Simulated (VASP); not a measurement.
MgO:

```
O Mg
1.0
     8.42881    0.00000    0.00000
     0.00000    8.42881    0.00000
     0.00000    0.00000    8.42881
O Mg
32 32
Direct
  0.25000 0.00000 0.00000
  0.25000 0.00000 0.50000
  0.25000 0.50000 0.00000
  0.25000 0.50000 0.50000
  0.75000 0.00000 0.00000
  0.75000 0.00000 0.50000
  0.75000 0.50000 0.00000
  0.75000 0.50000 0.50000
  0.00000 0.25000 0.00000
  0.00000 0.25000 0.50000
  0.00000 0.75000 0.00000
  0.00000 0.75000 0.50000
  0.50000 0.25000 0.00000
  0.50000 0.25000 0.50000
  0.50000 0.75000 0.00000
  0.50000 0.75000 0.50000
  0.00000 0.00000 0.25000
  0.00000 0.00000 0.75000
  0.00000 0.50000 0.25000
  0.00000 0.50000 0.75000
  0.50000 0.00000 0.25000
  0.50000 0.00000 0.75000
  0.50000 0.50000 0.25000
  0.50000 0.50000 0.75000
  0.25000 0.25000 0.25000
  0.25000 0.25000 0.75000
  0.25000 0.75000 0.25000
  0.25000 0.75000 0.75000
  0.75000 0.25000 0.25000
  0.75000 0.25000 0.75000
  0.75000 0.75000 0.25000
  0.75000 0.75000 0.75000
  0.00000 0.00000 0.00000
  0.00000 0.00000 0.50000
  0.00000 0.50000 0.00000
  0.00000 0.50000 0.50000
  0.50000 0.00000 0.00000
  0.50000 0.00000 0.50000
  0.50000 0.50000 0.00000
  0.50000 0.50000 0.50000
  0.25000 0.25000 0.00000
  0.25000 0.25000 0.50000
  0.25000 0.75000 0.00000
  0.25000 0.75000 0.50000
  0.75000 0.25000 0.00000
  0.75000 0.25000 0.50000
  0.75000 0.75000 0.00000
  0.75000 0.75000 0.50000
  0.25000 0.00000 0.25000
  0.25000 0.00000 0.75000
  0.25000 0.50000 0.25000
  0.25000 0.50000 0.75000
  0.75000 0.00000 0.25000
  0.75000 0.00000 0.75000
  0.75000 0.50000 0.25000
  0.75000 0.50000 0.75000
  0.00000 0.25000 0.25000
  0.00000 0.25000 0.75000
  0.00000 0.75000 0.25000
  0.00000 0.75000 0.75000
  0.50000 0.25000 0.25000
  0.50000 0.25000 0.75000
  0.50000 0.75000 0.25000
  0.50000 0.75000 0.75000
```

Base run:

```yaml
Program: VASP 6.6.1
Functional: PBE
Potentials_or_basis: VASP PAW PBE potentials, release 64 (O, Mg)
Cutoff: 520 eV
k_mesh: 1 × 1 × 1, shifted
Occupations: fermi-dirac, width 0.05 eV
Spin: no spin polarisation
```

Its results: band gap on the k mesh 5.73 eV; pressure 3.7 GPa.

Problem. The run is repeated on the same cell with these changes: functional from PBE to LDA; potentials or basis from VASP PAW PBE potentials, release 64 (O, Mg) to VASP PAW LDA potentials, release 64 (O, Mg). What comes out?

Solution. Band gap on the k mesh 5.65 eV; pressure -8.1 GPa.

Caveats: a shifted mesh leaves out Γ, where band edges can lie; the cell stands under pressure (at least some runs); the cell stands under tension (at least some runs).

A k mesh can miss the band edges.

Wall time of the runs with 64 atoms in the input: LDA single point, 12 min; PBE single point, 12 min. They ran on one MPI rank of Intel Xeon 8481C. Launch command: `mpirun -np 1 vasp_std > vasp.out`. The times give a sense of scale, and aren't a controlled comparison. The hosts were shared, so the times are rough.
